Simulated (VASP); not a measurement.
# Si2Te4S (Pmmm) in VASP: single point with PBE

Aim: the single point of Si2Te4S with PBE.

Everything below comes from runs of VASP 6.6.1. Logs are shortened: lines on timing, memory, paths and dates and some standing lists are left out, and cuts for length are marked.

## 1. The cell of the first run

Symmetry: Pmmm, No. 47, orthorhombic system. The conventional cell has a = 5.267 Å, b = 5.452 Å, c = 7.951 Å, α = 90.00°, β = 90.00°, γ = 90.00°. Si (site symmetry mm2) has 3 Te at 2.61 to 2.97 Å and 1 Si at 2.74 Å within 3.4 Å. Within 3.2 Å of Te (site symmetry mm2) lie 1 S at 2.43 Å and 3 Te at 3.09 to 3.13 Å. Te (site symmetry mmm) has 4 Si at 2.97 Å and 4 Te at 3.13 Å within 3.9 Å. Te (site symmetry mmm) has 2 Si at 2.61 Å within 3.4 Å. Within 3.2 Å of S (site symmetry mmm) lie 2 Te at 2.43 Å.

The cell was generated, and may not be a known phase.

## 2. Single point, PBE

File INCAR:

```
SYSTEM = Si2Te4S
  PREC = Accurate
  ENCUT = 500
  EDIFF = 1E-6
  ISMEAR = 0
  SIGMA = 0.2
  LREAL = .FALSE.
  LASPH = .TRUE.
  NELM = 120
  ALGO = Normal
  ISIF = 2
  LWAVE = .FALSE.
  LCHARG = .TRUE.
  GGA = PE
  LELF = .TRUE.
  LVHAR = .TRUE.
  NBANDS = 28
  GGA_COMPAT = .FALSE.
```

File KPOINTS:

```
Automatic mesh
0
G
  3 3 3
  0 0 0
```

File POSCAR:

```
Si2Te4S
1.0
    5.4518742975      0.0000000000      0.0000000000
    0.0000000000      5.2665959881      0.0000000000
    0.0000000000      0.0000000000      7.9512984297
Si Te S
2 4 1
Direct
    0.5000000000      0.5000000000      0.8276649298
    0.5000000000      0.5000000000      0.1723350702
    0.0000000000      0.0000000000      0.1940839846
    0.0000000000      0.0000000000      0.8059160154
    0.5000000000      0.0000000000      0.0000000000
    0.5000000000      0.5000000000      0.5000000000
    0.0000000000      0.0000000000      0.5000000000
```

Potentials or basis: VASP PAW PBE potentials, release 64 (Si, Te, S).

Started as:

```sh
$ cat potpaw_PBE.64/Si/POTCAR potpaw_PBE.64/Te/POTCAR potpaw_PBE.64/S/POTCAR > POTCAR
$ mpirun -np 1 vasp_std > vasp.out
```

OUTCAR:

```text
SYSTEM = Si2Te4S
   PREC = Accurate
   ENCUT = 500
   EDIFF = 1E-6
   ISMEAR = 0
   LREAL = .FALSE.
   LASPH = .TRUE.
   NELM = 120
   ISIF = 2
   GGA = PE

 ion  position               nearest neighbor table
   1  0.500  0.500  0.828-   6 2.61   2 2.74   5 2.97   5 2.97
   2  0.500  0.500  0.172-   6 2.61   1 2.74   5 2.97   5 2.97
   3  0.000  0.000  0.194-   7 2.43   4 3.09   5 3.13   5 3.13
   4  0.000  0.000  0.806-   7 2.43   3 3.09   5 3.13   5 3.13
   5  0.500  0.000  0.000-   1 2.97   2 2.97   1 2.97   2 2.97   3 3.13   4 3.13   3 3.13   4 3.13

   6  0.500  0.500  0.500-   1 2.61   2 2.61
   7  0.000  0.000  0.500-   3 2.43   4 2.43

  LATTYP: Found a simple orthorhombic cell.
 ALAT       =     5.2665959881
 B/A-ratio  =     1.0351798979
 C/A-ratio  =     1.5097604691

  Lattice vectors:

 A1 = (   0.0000000000,  -5.2665959881,   0.0000000000)
 A2 = (   5.4518742975,   0.0000000000,   0.0000000000)
 A3 = (   0.0000000000,   0.0000000000,   7.9512984297)

Analysis of symmetry for initial positions (statically):
=====================================================================
 Subroutine PRICEL returns:
 Original cell was already a primitive cell.

 Routine SETGRP: Setting up the symmetry group for a
 simple orthorhombic supercell.

 Subroutine GETGRP returns: Found  8 space group operations
 (whereof  8 operations were pure point group operations)
 out of a pool of  8 trial point group operations.

The static configuration has the point symmetry D_2h.

Analysis of symmetry for dynamics (positions and initial velocities):
=====================================================================
 Subroutine PRICEL returns:
 Original cell was already a primitive cell.

 Routine SETGRP: Setting up the symmetry group for a
 simple orthorhombic supercell.

 Subroutine GETGRP returns: Found  8 space group operations
 (whereof  8 operations were pure point group operations)
 out of a pool of  8 trial point group operations.

The dynamic configuration has the point symmetry D_2h.

 Subroutine INISYM returns: Found  8 space group operations
 (whereof  8 operations are pure point group operations),
 and found     1 'primitive' translations

----------------------------------------------------------------------------------------

                                     Primitive cell

  volume of cell :     228.3042

  direct lattice vectors                    reciprocal lattice vectors
     5.451874297  0.000000000  0.000000000     0.183423158  0.000000000  0.000000000
     0.000000000  5.266595988  0.000000000     0.000000000  0.189875966  0.000000000
     0.000000000  0.000000000  7.951298430     0.000000000  0.000000000  0.125765623

  length of vectors
     5.451874297  5.266595988  7.951298430     0.183423158  0.189875966  0.125765623

  position of ions in fractional coordinates (direct lattice)
     0.500000000  0.500000000  0.827664930
     0.500000000  0.500000000  0.172335070
     0.000000000  0.000000000  0.194083985
     0.000000000  0.000000000  0.805916015
     0.500000000  0.000000000  0.000000000
     0.500000000  0.500000000  0.500000000
     0.000000000  0.000000000  0.500000000

  ion indices of the primitive-cell ions
   primitive index   ion index
                 1           1
                 2           2
                 3           3
                 4           4
                 5           5
                 6           6
                 7           7

----------------------------------------------------------------------------------------

 KPOINTS: Automatic mesh

Automatic generation of k-mesh.
 Grid dimensions read from file:
 generate k-points for:    3    3    3

 Generating k-lattice:

  Cartesian coordinates                     Fractional coordinates (reciprocal lattice)
     0.061141053  0.000000000  0.000000000     0.333333333  0.000000000  0.000000000
     0.000000000  0.063291989  0.000000000     0.000000000  0.333333333  0.000000000
     0.000000000  0.000000000  0.041921874     0.000000000  0.000000000  0.333333333

  Length of vectors
     0.061141053  0.063291989  0.041921874

  Shift w.r.t. Gamma in fractional coordinates (k-lattice)
     0.000000000  0.000000000  0.000000000

 Subroutine IBZKPT returns following result:
 ===========================================

 Found      8 irreducible k-points:

 Following reciprocal coordinates:
            Coordinates               Weight
  0.000000  0.000000  0.000000      1.000000
  0.333333  0.000000  0.000000      2.000000
  0.000000  0.333333  0.000000      2.000000
  0.333333  0.333333  0.000000      4.000000
  0.000000  0.000000  0.333333      2.000000
  0.333333  0.000000  0.333333      4.000000
  0.000000  0.333333  0.333333      4.000000
  0.333333  0.333333  0.333333      8.000000
   k-points           NKPTS =      8   k-points in BZ     NKDIM =      8   number of bands    NBANDS=     28
   number of dos      NEDOS =    301   number of ions     NIONS =      7
   total plane-waves  NPLWV =  96000
   dimension x,y,z NGX =    40 NGY =   40 NGZ =   60
   dimension x,y,z NGXF=    80 NGYF=   80 NGZF=  120
   ions per type =               2   4   1
   NGX,Y,Z   is equivalent  to a cutoff of  12.20, 12.63, 12.54 a.u.
   NGXF,Y,Z  is equivalent  to a cutoff of  24.39, 25.25, 25.09 a.u.
 SYSTEM =  Si2Te4S
   PREC   = accura    normal or accurate (medium, high low for compatibility)
   ISTART =      0    job   : 0-new  1-cont  2-samecut
   ICHARG =      2    charge: 1-file 2-atom 10-const
   ISPIN  =      1    spin polarized calculation?
   LNONCOLLINEAR =      F non collinear calculations
   LSORBIT =      F    spin-orbit coupling
   LASPH  =      T    aspherical Exc in radial PAW
   ENCUT  =  500.0 eV  36.75 Ry    6.06 a.u.   9.94  9.60 14.50*2*pi/ulx,y,z
   NELM   =    120;   NELMIN=  2; NELMDL= -5     # of ELM steps
   EDIFF  = 0.1E-05   stopping-criterion for ELM
   LREAL  =      F    real-space projection
   EDIFFG = 0.1E-04   stopping-criterion for IOM
   NSW    =      0    number of steps for IOM
   IBRION =     -1    ionic relax: 0-MD 1-quasi-New 2-CG
   NFREE  =      0    steps in history (QN), initial steepest desc. (CG)
   ISIF   =      2    stress and relaxation
   ISYM   =      2    0-nonsym 1-usesym 2-fastsym
   POTIM  = 0.5000    time-step for ionic-motion
   TEBEG  =    0.0;   TEEND  =   0.0 temperature during run
   PSTRESS=    0.0 pullay stress
   NELECT =      38.0000    total number of electrons
   NUPDOWN=      -1.0000    fix difference up-down
   EMIN   =  10.00;   EMAX   =-10.00  energy-range for DOS
   EFERMI =   0.00;   METHOD = LEGACY
   ISMEAR =     0;   SIGMA  =   0.20  broadening in eV -4-tet -1-fermi 0-gaus
   EFERMI_NEDOS =   21; number of points for ismear=-14 and -15
   IALGO  =     38    algorithm
   IMIX   =      4    mixing-type and parameters
     AMIX     =   0.40;   BMIX     =  1.00
     AMIX_MAG =   1.60;   BMIX_MAG =  1.00
  volume/ion in A,a.u.               =      32.61       220.10
  Fermi-wavevector in a.u.,A,eV,Ry     =   0.900530  1.701754 11.033697  0.810954
  Thomas-Fermi vector in A             =   2.023499
   LORBIT       =      0    0 simple, 1 ext, 2 COOP (PROOUT), +10 PAW based schemes
   GGA     = PE    functional components
   LHFCALC =     F    Hartree Fock is set to
   AEXX    =    0.0000 exact exchange contribution
   IVDW    =     0    specifies the selected vdW correction
   LEPSILON=     F    determine dielectric tensor
   LRPA    =     F    only Hartree local field effects (RPA)
 non-spin polarized calculation
 Gauss-broadening in eV      SIGMA  =   0.20
  energy-cutoff  :      500.00
  volume of cell :      228.30
 maximum number of plane-waves:      5822
 NGX is ok and might be reduce to    40

 number of electron      37.9999998 magnetization

 Free energy of the ion-electron system (eV)
  ---------------------------------------------------
  ext. energy  EPLUGINS =         0.00000000
  ---------------------------------------------------
  free energy    TOTEN  =       -22.91543939 eV

  energy without entropy =      -22.81403727  energy(sigma->0) =      -22.86473833

 E-fermi :   4.0083     XC(G=0):  -8.4946

 val. band max:        3.9792850397   @ k =   0.3333   0.0000   0.3333
 cond. band min:       4.0198285418   @ k =   0.3333   0.0000   0.3333
 fundamental gap:      0.0405435021
 Fermi energy:         4.0083284651

 k-point     1 :       0.0000    0.0000    0.0000
  band No.  band energies     occupation
      1      -9.7971      2.00000
      2      -8.3487      2.00000
      3      -7.1594      2.00000
      4      -6.6628      2.00000
      5      -5.4609      2.00000
      6      -2.9633      2.00000
[... 20 lines left out ...]
     27       8.2074      0.00000
     28       8.4168      0.00000

 k-point     2 :       0.3333    0.0000    0.0000
  band No.  band energies     occupation
      1      -9.6067      2.00000
      2      -8.2850      2.00000
      3      -7.0734      2.00000
      4      -6.7169      2.00000
      5      -6.3236      2.00000
      6      -3.1970      2.00000
[... 20 lines left out ...]
     27       9.0286      0.00000
     28       9.7272      0.00000

 k-point     3 :       0.0000    0.3333    0.0000
  band No.  band energies     occupation
      1      -9.7323      2.00000
      2      -8.2241      2.00000
      3      -7.1141      2.00000
      4      -6.7444      2.00000
      5      -5.4068      2.00000
      6      -3.7579      2.00000
[... 120 lines left out ...]
      3      -6.7335      2.00000
      4      -6.5345      2.00000
      5      -5.2936      2.00000
      6      -4.3298      2.00000
[... 20 lines left out ...]
     27       8.0168      0.00000
     28       9.5464      0.00000

 k-point     8 :       0.3333    0.3333    0.3333
  band No.  band energies     occupation
      1      -9.4241      2.00000
      2      -8.4520      2.00000
      3      -7.3409      2.00000
      4      -6.6691      2.00000
      5      -5.4133      2.00000
      6      -4.2829      2.00000
[... 20 lines left out ...]
     27       7.9204      0.00000
     28       8.7635      0.00000

------------------------ aborting loop because EDIFF is reached ----------------------------------------

  FORCE on cell =-STRESS in cart. coord.  units (eV):
  Direction    XX          YY          ZZ          XY          YZ          ZX
  --------------------------------------------------------------------------------------
  -------------------------------------------------------------------------------------
  Total       -0.0661193      0.0502317      0.5979610      0.0000000      0.0000000      0.0000000
  in kB       -0.4640073      0.3525123      4.1963290      0.0000000      0.0000000      0.0000000
  external PRESSURE =       1.3616113 kB  Pullay stress =       0.0000000 kB

 VOLUME and BASIS-vectors are now :
 -----------------------------------------------------------------------------
  energy-cutoff  :      500.00
  volume of cell :      228.30
      direct lattice vectors                 reciprocal lattice vectors
     5.451874297  0.000000000  0.000000000     0.183423158  0.000000000  0.000000000
     0.000000000  5.266595988  0.000000000     0.000000000  0.189875966  0.000000000
     0.000000000  0.000000000  7.951298430     0.000000000  0.000000000  0.125765623

 POSITION                                       TOTAL-FORCE (eV/Angst)
 -----------------------------------------------------------------------------------
      2.72594      2.63330      6.58101         0.000000      0.000000      0.009877
      2.72594      2.63330      1.37029         0.000000      0.000000     -0.009877
      0.00000      0.00000      1.54322         0.000000      0.000000     -0.042281
      0.00000      0.00000      6.40808         0.000000      0.000000      0.042281
      2.72594      0.00000      0.00000         0.000000      0.000000      0.000000
      2.72594      2.63330      3.97565         0.000000      0.000000      0.000000
      0.00000      0.00000      3.97565         0.000000      0.000000      0.000000
 -----------------------------------------------------------------------------------
    total drift:                                0.000000      0.000000      0.000000

  FREE ENERGIE OF THE ION-ELECTRON SYSTEM (eV)
  ---------------------------------------------------
  free  energy   TOTEN  =       -22.9154393869 eV

  energy  without entropy=      -22.8140372708  energy(sigma->0) =      -22.86473833
```

Run time: 1.7 min. Hardware: 1 thread of Intel Xeon (Emerald Rapids), shared host; peak memory 0.31 GiB.

What came out:

| Quantity | Value |
| --- | --- |
| Free energy | -22.9154 eV |
| Pressure | 0.1 GPa |
| Largest force | 0.042 eV/Å |
| Band gap on the k mesh | zero (bands 19 and 20 overlap by 0.38 eV) |

Forces on the atoms (eV/Å):
```
Si   0.000  0.000  0.010
Si   0.000  0.000 -0.010
Te   0.000  0.000 -0.042
Te   0.000  0.000  0.042
Te   0.000  0.000  0.000
Te   0.000  0.000  0.000
S    0.000  0.000  0.000
```

Stress tensor (GPa, compression positive):
```
-0.05  0.00  0.00
 0.00  0.04  0.00
 0.00  0.00  0.42
```

Levels at points of the mesh, in eV from the Fermi level:
```
           k point  band 16  band 17  band 18  band 19  band 20  band 21  band 22  band 23
(0.00, 0.00, 0.00)    -1.60    -0.71    -0.62     0.08     0.20     0.31     1.23     1.34
```

Caveat: the k points lie up to 0.40 Å⁻¹ apart; spin-orbit coupling is left out, which moves the levels of the heavy elements.

The gap in the log of VASP goes by the Fermi energy; the results here count the filled bands.